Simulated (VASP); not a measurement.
# TaC (Fm-3m) in VASP: single point with PBE0

Aim: the single point of TaC with PBE0.

Everything below comes from runs of VASP 6.6.1. Logs are shortened: lines on timing, memory, paths and dates and some standing lists are left out, and cuts for length are marked.

**1. The cell of the first run**

Symmetry: Fm-3m, No. 225, cubic system. The conventional cell has a = 4.460 Å, b = 4.460 Å, c = 4.460 Å, α = 90.00°, β = 90.00°, γ = 90.00°. Within 2.9 Å of Ta (site symmetry m-3m) lie 6 C at 2.23 Å. Within 2.9 Å of C (site symmetry m-3m) lie 6 Ta at 2.23 Å.

**2. Single point, PBE0**

POSCAR reads:

```
TaC
1.0
    0.0000000000      2.2300000000      2.2300000000
    2.2300000000      0.0000000000      2.2300000000
    2.2300000000      2.2300000000      0.0000000000
Ta C
1 1
Direct
    0.0000000000      0.0000000000      0.0000000000
    0.5000000000      0.5000000000      0.5000000000
```

INCAR.step1 reads:

```
SYSTEM = TaC
PREC     = Accurate       ! precision mode
ENCUT    = 520            ! plane-wave cutoff, eV
EDIFF    = 1E-5           ! SCF threshold, eV
ISMEAR   = -1             ! smearing method
SIGMA    = 0.5            ! smearing width, eV
LREAL    = .False.        ! projectors in reciprocal space
LASPH    = .True.         ! aspherical terms in the spheres
NELM     = 120            ! most SCF steps
ALGO     = Normal         ! electronic algorithm
ISIF     = 2              ! what is computed and relaxed
LWAVE    = .True.         ! write WAVECAR
LCHARG   = .False.        ! write CHGCAR
NBANDS   = 14             ! bands
GGA      = PE             ! functional
GGA_COMPAT= .False.
```

INCAR.step2 reads:

```
SYSTEM = TaC
PREC     = Accurate       ! precision mode
ENCUT    = 520            ! plane-wave cutoff, eV
EDIFF    = 1E-6           ! SCF threshold, eV
ISMEAR   = -1             ! smearing method
SIGMA    = 0.5            ! smearing width, eV
LREAL    = .False.        ! projectors in reciprocal space
LASPH    = .True.         ! aspherical terms in the spheres
NELM     = 120            ! most SCF steps
ALGO     = Normal         ! electronic algorithm
ISIF     = 2              ! what is computed and relaxed
LWAVE    = .False.        ! write WAVECAR
LCHARG   = .False.        ! write CHGCAR
GGA      = PE             ! functional
LHFCALC  = .True.         ! exact exchange
AEXX     = 0.25           ! exact-exchange fraction
PRECFOCK = Normal       
NBANDS   = 14             ! bands
ISTART   = 1            
GGA_COMPAT= .False.
```

KPOINTS reads:

```
regular mesh
0
Gamma
  2 2 2
  0 0 0
```

Potentials or basis: VASP PAW PBE potentials, release 64 (Ta_pv, C).

Launch:

```
> cat potpaw_PBE.64/Ta_pv/POTCAR potpaw_PBE.64/C/POTCAR > POTCAR
> cp INCAR.step1 INCAR
> mpirun -np 1 vasp_std > vasp.out
> cp INCAR.step2 INCAR
> mpirun -np 1 vasp_std > vasp.out
```

OUTCAR:

```text
SYSTEM = TaC
   PREC = Accurate
   ENCUT = 520
   EDIFF = 1E-6
   ISMEAR = -1
   LREAL = .False.
   LASPH = .True.
   NELM = 120
   ISIF = 2
   GGA = PE
   LHFCALC = .True.
   AEXX = 0.25
   PRECFOCK = Normal
   ISTART = 1

 ion  position               nearest neighbor table
   1  0.000  0.000  0.000-   2 2.23   2 2.23   2 2.23   2 2.23   2 2.23   2 2.23
   2  0.500  0.500  0.500-   1 2.23   1 2.23   1 2.23   1 2.23   1 2.23   1 2.23

  LATTYP: Found a face centered cubic cell.
 ALAT       =     4.4600000000

  Lattice vectors:

 A1 = (   0.0000000000,   2.2300000000,   2.2300000000)
 A2 = (   2.2300000000,   0.0000000000,   2.2300000000)
 A3 = (   2.2300000000,   2.2300000000,   0.0000000000)

Analysis of symmetry for initial positions (statically):
=====================================================================
 Subroutine PRICEL returns:
 Original cell was already a primitive cell.

 Routine SETGRP: Setting up the symmetry group for a
 face centered cubic supercell.

 Subroutine GETGRP returns: Found 48 space group operations
 (whereof 48 operations were pure point group operations)
 out of a pool of 48 trial point group operations.

The static configuration has the point symmetry O_h .

Analysis of symmetry for dynamics (positions and initial velocities):
=====================================================================
 Subroutine PRICEL returns:
 Original cell was already a primitive cell.

 Routine SETGRP: Setting up the symmetry group for a
 face centered cubic supercell.

 Subroutine GETGRP returns: Found 48 space group operations
 (whereof 48 operations were pure point group operations)
 out of a pool of 48 trial point group operations.

The dynamic configuration has the point symmetry O_h .

 Subroutine INISYM returns: Found 48 space group operations
 (whereof 48 operations are pure point group operations),
 and found     1 'primitive' translations

----------------------------------------------------------------------------------------

                                     Primitive cell

  volume of cell :      22.1791

  direct lattice vectors                    reciprocal lattice vectors
     0.000000000  2.230000000  2.230000000    -0.224215247  0.224215247  0.224215247
     2.230000000  0.000000000  2.230000000     0.224215247 -0.224215247  0.224215247
     2.230000000  2.230000000  0.000000000     0.224215247  0.224215247 -0.224215247

  length of vectors
[... 78 lines left out ...]
   IMIX   =      1    mixing-type and parameters
     AMIX     =   0.40;   BMIX     =  1.00
     AMIX_MAG =   1.60;   BMIX_MAG =  1.00
  volume/ion in A,a.u.               =      11.09        74.84
  Fermi-wavevector in a.u.,A,eV,Ry     =   1.437001  2.715538 28.095646  2.064972
  Thomas-Fermi vector in A             =   2.556127
   LORBIT       =      0    0 simple, 1 ext, 2 COOP (PROOUT), +10 PAW based schemes
   GGA     = PE    functional components
   LHFCALC =     T    Hartree Fock is set to
   PRECFOCK=normal    Normal, Fast or Accurate (Low or Medium for compatibility)
   ENCUT4O =  -1.0   cutoff for four orbital integrals eV
   NKREDX  =     1    reduce k-point grid by
   NKREDY  =     1    reduce k-point grid by
   NKREDZ  =     1    reduce k-point grid by
   AEXX    =    0.2500 exact exchange contribution
   HFSCREEN=    0.0000 screening length (either q_TF or 0.3 A-1)
   HFSCREENC=   0.0000 screening length for correlation (either q_TF or 0.3 A-1)
   ENCUTFOCK=  -1.0 apply spherical cutoff to Coloumb kernel
   IVDW    =     0    specifies the selected vdW correction
   LEPSILON=     F    determine dielectric tensor
   LRPA    =     F    only Hartree local field effects (RPA)
 non-spin polarized calculation
  energy-cutoff  :      520.00
  volume of cell :       22.18
 maximum number of plane-waves:       610
 NGX is ok and might be reduce to    24

 number of electron      15.0000000 magnetization

 Free energy of the ion-electron system (eV)
  ---------------------------------------------------
  ext. energy  EPLUGINS =         0.00000000
  ---------------------------------------------------
  free energy    TOTEN  =       -26.51103240 eV

  energy without entropy =      -26.15088350  energy(sigma->0) =      -26.33095795

 E-fermi :   7.9360     XC(G=0): -10.3494

 val. band max:        6.0056800145   @ k =   0.0000   0.0000   0.0000
 cond. band min:       8.2318017134   @ k =   0.0000   0.0000   0.0000
 fundamental gap:      2.2261216989
 Fermi energy:         7.9359703287

 k-point     1 :       0.0000    0.0000    0.0000
  band No.  band energies     occupation
      1     -29.9998      2.00000
      2     -29.9998      2.00000
      3     -29.9998      2.00000
      4      -8.6898      2.00000
      5       6.0057      1.95876
      6       6.0057      1.95876
      7       6.0057      1.95876
      8       8.2318      0.71251
      9       8.2318      0.71250
     10       8.2318      0.71250
     11       9.7474      0.05202
     12       9.7474      0.05202
     13      16.4184      0.00000
     14      19.5095      0.00000
[... 20 lines left out ...]
      1     -30.7461      2.00000
      2     -30.2971      2.00000
      3     -30.2971      2.00000
      4      -6.3361      2.00000
      5       2.3842      1.99997
      6       2.6047      1.99995
      7       5.6599      1.97913
      8       5.6599      1.97913
      9      11.8820      0.00075
     10      13.4308      0.00003
     11      13.4308      0.00003
     12      16.4033      0.00000
     13      17.8656      0.00000
     14      22.1868      0.00000

------------------------ aborting loop because EDIFF is reached ----------------------------------------

  FORCE on cell =-STRESS in cart. coord.  units (eV):
  Direction    XX          YY          ZZ          XY          YZ          ZX
  --------------------------------------------------------------------------------------
  -------------------------------------------------------------------------------------
  Total        0.7698375      0.7698375      0.7698375     -0.0000000     -0.0000000      0.0000000
  in kB       55.6115612     55.6115612     55.6115612     -0.0000000     -0.0000000      0.0000000
  external PRESSURE =      55.6115612 kB  Pullay stress =       0.0000000 kB

 VOLUME and BASIS-vectors are now :
 -----------------------------------------------------------------------------
  energy-cutoff  :      520.00
  volume of cell :       22.18
      direct lattice vectors                 reciprocal lattice vectors
     0.000000000  2.230000000  2.230000000    -0.224215247  0.224215247  0.224215247
     2.230000000  0.000000000  2.230000000     0.224215247 -0.224215247  0.224215247
     2.230000000  2.230000000  0.000000000     0.224215247  0.224215247 -0.224215247

 POSITION                                       TOTAL-FORCE (eV/Angst)
 -----------------------------------------------------------------------------------
      0.00000      0.00000      0.00000        -0.000000     -0.000000      0.000000
      2.23000      2.23000      2.23000         0.000000      0.000000      0.000000
 -----------------------------------------------------------------------------------
    total drift:                               -0.000000     -0.000000      0.000000

  FREE ENERGIE OF THE ION-ELECTRON SYSTEM (eV)
  ---------------------------------------------------
  free  energy   TOTEN  =       -26.5110323981 eV

  energy  without entropy=      -26.1508835033  energy(sigma->0) =      -26.33095795
```

OSZICAR.step1:

```text
N       E                     dE             d eps       ncg     rms          rms(c)
DAV:   1     0.719515193239E+02    0.71952E+02   -0.76707E+03    84   0.103E+03
DAV:   2    -0.237151283668E+02   -0.95667E+02   -0.91749E+02   102   0.280E+02
DAV:   3    -0.257921818326E+02   -0.20771E+01   -0.20689E+01    96   0.366E+01
DAV:   4    -0.258027071402E+02   -0.10525E-01   -0.10525E-01    96   0.285E+00
DAV:   5    -0.258027860624E+02   -0.78922E-04   -0.78921E-04   104   0.223E-01    0.251E+01
DAV:   6    -0.211999821467E+02    0.46028E+01   -0.13094E+01    90   0.279E+01    0.807E+00
DAV:   7    -0.211580218098E+02    0.41960E-01   -0.59772E-01    84   0.511E+00    0.639E+00
DAV:   8    -0.211345705681E+02    0.23451E-01   -0.14579E-01    84   0.327E+00    0.292E+00
DAV:   9    -0.211231989637E+02    0.11372E-01   -0.20047E-02    84   0.110E+00    0.161E-01
DAV:  10    -0.211231577378E+02    0.41226E-04   -0.49234E-04   102   0.225E-01    0.114E-01
DAV:  11    -0.211231375558E+02    0.20182E-04   -0.51897E-05    84   0.543E-02    0.780E-03
DAV:  12    -0.211231366398E+02    0.91605E-06   -0.13865E-06    42   0.112E-02
   1 F= -.21123137E+02 E0= -.20761957E+02  d E =-.722360E+00
```

Wall time 15 s (1 thread of AMD EPYC 7R13 (Zen 3), shared host); peak memory 0.12 GiB.

What came out:

```
Free energy            : -26.5110 eV
Pressure               : 5.6 GPa
Band gap on the k mesh : zero (an odd number of electrons rules out a gap without spin polarisation)
```

Caveat: the k points lie up to 1.22 Å⁻¹ apart, too coarse for converged energies and pressures of a metal; so wide a smearing shifts energies and pressures; the PAW data sets were made with another functional, which shifts forces and pressure a little; spin-orbit coupling is left out, which moves the levels of the heavy elements; an odd number of electrons without spin polarisation forces a metal; a magnetic or distorted state may lie lower.

The gap in the log of VASP goes by the Fermi energy; the results here count the filled bands.